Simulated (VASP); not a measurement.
# Zr2BeMo3 (P6/mmm) in VASP: a series of runs

Runs on Zr2BeMo3. Level: PBE. Tasks: single point.

Program: VASP 6.6.1. These are calculated values, not measurements. Logs are shortened: lines on timing, memory, paths and dates and some standing lists are left out, and cuts for length are marked.

### 1 The cell of the first run

The structure is hexagonal, space group P6/mmm (No. 191). Conventional cell: a = 4.816 Å, b = 4.816 Å, c = 5.349 Å, α = 90.00°, β = 90.00°, γ = 120.00°. Within 3.5 Å of Zr (site symmetry -6m2) lie 5 Mo at 2.67 to 2.78 Å and 3 Zr at 2.78 Å. Within 3.5 Å of Be (site symmetry 6/mmm) lie 8 Mo at 2.67 to 2.78 Å. Mo (site symmetry -6m2) has 2 Zr at 2.67 Å and 3 Mo at 2.78 Å and 3 Be at 2.78 Å within 3.5 Å. Mo (site symmetry 6/mmm) has 2 Be at 2.67 Å and 6 Zr at 2.78 Å within 3.5 Å.

The cell was generated, and may not be a known phase.

### 2 Single point, PBE

INCAR reads:

```
SYSTEM = Zr2BeMo3
  PREC = Accurate
  ENCUT = 600
  EDIFF = 1E-6
  ISMEAR = 0
  SIGMA = 0.2
  LREAL = .FALSE.
  LASPH = .TRUE.
  NELM = 120
  ALGO = Normal
  ISIF = 2
  LWAVE = .FALSE.
  LCHARG = .FALSE.
  GGA = PE
  NBANDS = 43
  GGA_COMPAT = .FALSE.
```

KPOINTS reads:

```
regular mesh
0
G
  4 4 3
  0 0 0
```

POSCAR reads:

```
Zr2BeMo3
1.0
    4.8160457543      0.0000000000      0.0000000000
   -2.4080228772      4.1708179690      0.0000000000
    0.0000000000      0.0000000000      5.3485799810
Zr Be Mo
2 1 3
Direct
    0.3333333333      0.6666666667      0.0000000000
    0.6666666667      0.3333333333      0.0000000000
    0.0000000000      0.0000000000      0.5000000000
    0.3333333333      0.6666666667      0.5000000000
    0.6666666667      0.3333333333      0.5000000000
    0.0000000000      0.0000000000      0.0000000000
```

Potentials or basis: VASP PAW PBE potentials, release 64 (Zr_sv, Be, Mo_sv).

The run is started by

```bash
$ cat potpaw_PBE.64/Zr_sv/POTCAR potpaw_PBE.64/Be/POTCAR potpaw_PBE.64/Mo_sv/POTCAR > POTCAR
$ mpirun -np 1 vasp_std > vasp.out
```

OUTCAR:

```text
SYSTEM = Zr2BeMo3
   PREC = Accurate
   ENCUT = 600
   EDIFF = 1E-6
   ISMEAR = 0
   LREAL = .FALSE.
   LASPH = .TRUE.
   NELM = 120
   ISIF = 2
   GGA = PE

 ion  position               nearest neighbor table
   1  0.333  0.667  0.000-   4 2.67   4 2.67   2 2.78   2 2.78   6 2.78   6 2.78   6 2.78   2 2.78

   2  0.667  0.333  0.000-   5 2.67   5 2.67   1 2.78   1 2.78   6 2.78   6 2.78   6 2.78   1 2.78

   3  0.000  0.000  0.500-   6 2.67   6 2.67   4 2.78   5 2.78   5 2.78   4 2.78   5 2.78   4 2.78

   4  0.333  0.667  0.500-   1 2.67   1 2.67   5 2.78   5 2.78   3 2.78   3 2.78   3 2.78   5 2.78

   5  0.667  0.333  0.500-   2 2.67   2 2.67   4 2.78   4 2.78   3 2.78   3 2.78   3 2.78   4 2.78

   6  0.000  0.000  0.000-   3 2.67   3 2.67   1 2.78   2 2.78   2 2.78   1 2.78   2 2.78   1 2.78

  LATTYP: Found a hexagonal cell.
 ALAT       =     4.8160457543
 C/A-ratio  =     1.1105749932

  Lattice vectors:

 A1 = (   4.8160457543,   0.0000000000,   0.0000000000)
 A2 = (  -2.4080228772,   4.1708179690,   0.0000000000)
 A3 = (   0.0000000000,   0.0000000000,   5.3485799810)

Analysis of symmetry for initial positions (statically):
=====================================================================
 Subroutine PRICEL returns:
 Original cell was already a primitive cell.

 Routine SETGRP: Setting up the symmetry group for a
 hexagonal supercell.

 Subroutine GETGRP returns: Found 24 space group operations
 (whereof 24 operations were pure point group operations)
 out of a pool of 24 trial point group operations.

The static configuration has the point symmetry D_6h.

Analysis of symmetry for dynamics (positions and initial velocities):
=====================================================================
 Subroutine PRICEL returns:
 Original cell was already a primitive cell.

 Routine SETGRP: Setting up the symmetry group for a
 hexagonal supercell.

 Subroutine GETGRP returns: Found 24 space group operations
 (whereof 24 operations were pure point group operations)
 out of a pool of 24 trial point group operations.

The dynamic configuration has the point symmetry D_6h.

 Subroutine INISYM returns: Found 24 space group operations
 (whereof 24 operations are pure point group operations),
 and found     1 'primitive' translations

----------------------------------------------------------------------------------------

                                     Primitive cell

  volume of cell :     107.4361

  direct lattice vectors                    reciprocal lattice vectors
     4.816045754  0.000000000  0.000000000     0.207639223  0.119880561  0.000000000
    -2.408022877  4.170817969  0.000000000     0.000000000  0.239761123  0.000000000
     0.000000000  0.000000000  5.348579981     0.000000000  0.000000000  0.186965513

  length of vectors
     4.816045754  4.816045754  5.348579981     0.239761123  0.239761123  0.186965513

  position of ions in fractional coordinates (direct lattice)
     0.333333333  0.666666667  0.000000000
     0.666666667  0.333333333  0.000000000
     0.000000000  0.000000000  0.500000000
     0.333333333  0.666666667  0.500000000
     0.666666667  0.333333333  0.500000000
     0.000000000  0.000000000  0.000000000

  ion indices of the primitive-cell ions
   primitive index   ion index
                 1           1
                 2           2
                 3           3
                 4           4
                 5           5
                 6           6

----------------------------------------------------------------------------------------

 KPOINTS: regular mesh

Automatic generation of k-mesh.
 Grid dimensions read from file:
 generate k-points for:    4    4    3

 Generating k-lattice:

  Cartesian coordinates                     Fractional coordinates (reciprocal lattice)
     0.051909806  0.029970140  0.000000000     0.250000000  0.000000000  0.000000000
     0.000000000  0.059940281  0.000000000     0.000000000  0.250000000  0.000000000
     0.000000000  0.000000000  0.062321838     0.000000000  0.000000000  0.333333333

  Length of vectors
     0.059940281  0.059940281  0.062321838

  Shift w.r.t. Gamma in fractional coordinates (k-lattice)
     0.000000000  0.000000000  0.000000000

 Subroutine IBZKPT returns following result:
 ===========================================

 Found      8 irreducible k-points:

 Following reciprocal coordinates:
            Coordinates               Weight
  0.000000  0.000000  0.000000      1.000000
  0.250000  0.000000  0.000000      6.000000
  0.500000  0.000000  0.000000      3.000000
  0.250000  0.250000  0.000000      6.000000
  0.000000  0.000000  0.333333      2.000000
  0.250000  0.000000  0.333333     12.000000
  0.500000  0.000000  0.333333      6.000000
  0.250000  0.250000  0.333333     12.000000
   k-points           NKPTS =      8   k-points in BZ     NKDIM =      8   number of bands    NBANDS=     43
   number of dos      NEDOS =    301   number of ions     NIONS =      6
   total plane-waves  NPLWV =  76800
   dimension x,y,z NGX =    40 NGY =   40 NGZ =   48
   dimension x,y,z NGXF=    80 NGYF=   80 NGZF=   96
   ions per type =               2   1   3
   NGX,Y,Z   is equivalent  to a cutoff of  13.81, 13.81, 14.92 a.u.
   NGXF,Y,Z  is equivalent  to a cutoff of  27.62, 27.62, 29.84 a.u.
 SYSTEM =  Zr2BeMo3
   PREC   = accura    normal or accurate (medium, high low for compatibility)
   ISTART =      0    job   : 0-new  1-cont  2-samecut
   ICHARG =      2    charge: 1-file 2-atom 10-const
   ISPIN  =      1    spin polarized calculation?
   LNONCOLLINEAR =      F non collinear calculations
   LSORBIT =      F    spin-orbit coupling
   LASPH  =      T    aspherical Exc in radial PAW
   ENCUT  =  600.0 eV  44.10 Ry    6.64 a.u.   9.62  9.62 10.68*2*pi/ulx,y,z
   NELM   =    120;   NELMIN=  2; NELMDL= -5     # of ELM steps
   EDIFF  = 0.1E-05   stopping-criterion for ELM
   LREAL  =      F    real-space projection
   EDIFFG = 0.1E-04   stopping-criterion for IOM
   NSW    =      0    number of steps for IOM
   IBRION =     -1    ionic relax: 0-MD 1-quasi-New 2-CG
   NFREE  =      0    steps in history (QN), initial steepest desc. (CG)
   ISIF   =      2    stress and relaxation
   ISYM   =      2    0-nonsym 1-usesym 2-fastsym
   POTIM  = 0.5000    time-step for ionic-motion
   TEBEG  =    0.0;   TEEND  =   0.0 temperature during run
   PSTRESS=    0.0 pullay stress
   NELECT =      68.0000    total number of electrons
   NUPDOWN=      -1.0000    fix difference up-down
   EMIN   =  10.00;   EMAX   =-10.00  energy-range for DOS
   EFERMI =   0.00;   METHOD = LEGACY
   ISMEAR =     0;   SIGMA  =   0.20  broadening in eV -4-tet -1-fermi 0-gaus
   EFERMI_NEDOS =   21; number of points for ismear=-14 and -15
   IALGO  =     38    algorithm
   IMIX   =      4    mixing-type and parameters
     AMIX     =   0.40;   BMIX     =  1.00
     AMIX_MAG =   1.60;   BMIX_MAG =  1.00
  volume/ion in A,a.u.               =      17.91       120.84
  Fermi-wavevector in a.u.,A,eV,Ry     =   1.405598  2.656194 26.881095  1.975705
  Thomas-Fermi vector in A             =   2.528043
   LORBIT       =      0    0 simple, 1 ext, 2 COOP (PROOUT), +10 PAW based schemes
   GGA     = PE    functional components
   LHFCALC =     F    Hartree Fock is set to
   AEXX    =    0.0000 exact exchange contribution
   IVDW    =     0    specifies the selected vdW correction
   LEPSILON=     F    determine dielectric tensor
   LRPA    =     F    only Hartree local field effects (RPA)
 non-spin polarized calculation
 Gauss-broadening in eV      SIGMA  =   0.20
  energy-cutoff  :      600.00
  volume of cell :      107.44
 maximum number of plane-waves:      3604
 NGX is ok and might be reduce to    40

 number of electron      68.0000002 magnetization

 Free energy of the ion-electron system (eV)
  ---------------------------------------------------
  ext. energy  EPLUGINS =         0.00000000
  ---------------------------------------------------
  free energy    TOTEN  =       -48.80393358 eV

  energy without entropy =      -48.68522008  energy(sigma->0) =      -48.74457683

 E-fermi :   9.3999     XC(G=0): -11.7709

 val. band max:        9.3726154240   @ k =   0.5000   0.0000   0.3333
 cond. band min:       9.4536892237   @ k =   0.2500   0.0000   0.3333
 fundamental gap:      0.0810737997
 Fermi energy:         9.3998848545

 k-point     1 :       0.0000    0.0000    0.0000
  band No.  band energies     occupation
      1     -51.2967      2.00000
      2     -51.2399      2.00000
      3     -51.1052      2.00000
      4     -38.9834      2.00000
      5     -38.6375      2.00000
      6     -25.5292      2.00000
[... 35 lines left out ...]
     42      10.9278      0.00000
     43      12.3085      0.00000

 k-point     2 :       0.2500    0.0000    0.0000
  band No.  band energies     occupation
      1     -51.2963      2.00000
      2     -51.2230      2.00000
      3     -51.1225      2.00000
      4     -38.9431      2.00000
      5     -38.6834      2.00000
      6     -25.5490      2.00000
[... 35 lines left out ...]
     42      11.9302      0.00000
     43      12.5317      0.00000

 k-point     3 :       0.5000    0.0000    0.0000
  band No.  band energies     occupation
      1     -51.2959      2.00000
      2     -51.1954      2.00000
      3     -51.1505      2.00000
      4     -38.8759      2.00000
      5     -38.7562      2.00000
      6     -25.5713      2.00000
[... 35 lines left out ...]
     42      12.1836      0.00000
     43      12.6974      0.00000

 k-point     4 :       0.2500    0.2500    0.0000
  band No.  band energies     occupation
      1     -51.2959      2.00000
      2     -51.1954      2.00000
      3     -51.1505      2.00000
      4     -38.8748      2.00000
      5     -38.7574      2.00000
      6     -25.5810      2.00000
[... 127 lines left out ...]
     42      11.5263      0.00000
     43      11.7569      0.00000

 k-point     7 :       0.5000    0.0000    0.3333
  band No.  band energies     occupation
      1     -51.2959      2.00000
      2     -51.1953      2.00000
      3     -51.1503      2.00000
      4     -38.8794      2.00000
      5     -38.7596      2.00000
      6     -25.5685      2.00000
[... 35 lines left out ...]
     42      11.8629      0.00000
     43      12.4703      0.00000

 k-point     8 :       0.2500    0.2500    0.3333
  band No.  band energies     occupation
      1     -51.2959      2.00000
      2     -51.1953      2.00000
      3     -51.1503      2.00000
      4     -38.8783      2.00000
      5     -38.7607      2.00000
      6     -25.5841      2.00000
[... 35 lines left out ...]
     42      12.0671      0.00000
     43      12.3895      0.00000

------------------------ aborting loop because EDIFF is reached ----------------------------------------

  FORCE on cell =-STRESS in cart. coord.  units (eV):
  Direction    XX          YY          ZZ          XY          YZ          ZX
  --------------------------------------------------------------------------------------
  -------------------------------------------------------------------------------------
  Total        0.2054721      0.2054721     -0.1341146     -0.0000000     -0.0000000     -0.0000000
  in kB        3.0641711      3.0641711     -2.0000294     -0.0000000     -0.0000000     -0.0000000
  external PRESSURE =       1.3761043 kB  Pullay stress =       0.0000000 kB

 VOLUME and BASIS-vectors are now :
 -----------------------------------------------------------------------------
  energy-cutoff  :      600.00
  volume of cell :      107.44
      direct lattice vectors                 reciprocal lattice vectors
     4.816045754  0.000000000  0.000000000     0.207639223  0.119880561  0.000000000
    -2.408022877  4.170817969  0.000000000     0.000000000  0.239761123  0.000000000
     0.000000000  0.000000000  5.348579981     0.000000000  0.000000000  0.186965513

 POSITION                                       TOTAL-FORCE (eV/Angst)
 -----------------------------------------------------------------------------------
     -0.00000      2.78055      0.00000        -0.000000      0.000000      0.000000
      2.40802      1.39027      0.00000         0.000000     -0.000000      0.000000
      0.00000      0.00000      2.67429         0.000000      0.000000      0.000000
     -0.00000      2.78055      2.67429         0.000000      0.000000     -0.000000
      2.40802      1.39027      2.67429         0.000000     -0.000000      0.000000
      0.00000      0.00000      0.00000         0.000000      0.000000      0.000000
 -----------------------------------------------------------------------------------
    total drift:                                0.000000     -0.000000     -0.000000

  FREE ENERGIE OF THE ION-ELECTRON SYSTEM (eV)
  ---------------------------------------------------
  free  energy   TOTEN  =       -48.8039335787 eV

  energy  without entropy=      -48.6852200765  energy(sigma->0) =      -48.74457683
```

Run time: 85 s. Hardware: 1 thread of Intel Xeon 8481C, shared host; peak memory 0.27 GiB.

Results:

```
Free energy            : -48.8039 eV
Pressure               : 0.1 GPa
Band gap on the k mesh : zero (bands 34 and 35 overlap by 0.58 eV)
```

Stress tensor (GPa, compression positive):
```
 0.31  0.00  0.00
 0.00  0.31  0.00
 0.00  0.00 -0.20
```

Caveat: the k points lie up to 0.39 Å⁻¹ apart, too coarse for converged energies and pressures of a metal.

### 3 Single point, PBE

This run uses another cell than the first one, of 20.27 Å³/atom.

INCAR reads:

```
PREC     = Accurate       # precision mode
ENCUT    = 600            # plane-wave cutoff, eV
EDIFF    = 1E-6           # SCF threshold, eV
ISMEAR   = 0              # smearing method
SIGMA    = 0.2            # smearing width, eV
LREAL    = False          # projectors in reciprocal space
LASPH    = True           # aspherical terms in the spheres
NELM     = 120            # most SCF steps
ALGO     = Normal         # electronic algorithm
ISIF     = 2              # what is computed and relaxed
LWAVE    = False          # write WAVECAR
LCHARG   = False          # write CHGCAR
GGA      = PE             # functional
NBANDS   = 43             # bands
GGA_COMPAT= False
```

KPOINTS reads:

```
regular mesh
0
Gamma
  4 4 3
```

POSCAR reads:

```
Zr2BeMo3
1.0
    5.3806569898      0.0000000000      0.0000000000
   -2.6903284949      4.6597856423      0.0000000000
    0.0000000000      0.0000000000      4.8504901055
Zr Be Mo
2 1 3
Direct
    0.3333333333      0.6666666667      0.5000000000
    0.6666666667      0.3333333333      0.5000000000
    0.0000000000      0.0000000000      0.0000000000
    0.5000000000      0.0000000000      0.0000000000
    0.0000000000      0.5000000000      0.0000000000
    0.5000000000      0.5000000000      0.0000000000
```

Potentials or basis: VASP PAW PBE potentials, release 64 (Zr_sv, Be, Mo_sv).

The run is started by

```bash
$ cat potpaw_PBE.64/Zr_sv/POTCAR potpaw_PBE.64/Be/POTCAR potpaw_PBE.64/Mo_sv/POTCAR > POTCAR
$ mpirun -np 1 vasp_std > vasp.out
```

Run time: 88 s. Hardware: 1 thread of Intel Xeon 8481C, shared host; peak memory 0.31 GiB.

It converged, with:

* Free energy: -49.8142 eV
* Pressure: 0.1 GPa
* Band gap on the k mesh: zero (bands 34 and 35 overlap by 1.10 eV)

Stress tensor (GPa, compression positive):
```
0.14 0.00 0.00
0.00 0.14 0.00
0.00 0.00 0.05
```

Levels at points of the mesh, in eV from the Fermi level:
```tsv
k point	band 30	band 31	band 32	band 33	band 34	band 35	band 36	band 37	band 38	band 39
(0.00, 0.00, 0.00)	-1.08	-0.24	-0.24	0.31	0.31	0.39	0.92	1.27	1.85	1.85
(0.50, 0.00, 0.00)	-1.33	-1.15	-0.86	-0.72	-0.65	-0.29	0.65	1.45	1.72	1.76
```

Caveat: the k points lie up to 0.43 Å⁻¹ apart, too coarse for converged energies and pressures of a metal.

The gap in the log of VASP goes by the Fermi energy; the results here count the filled bands.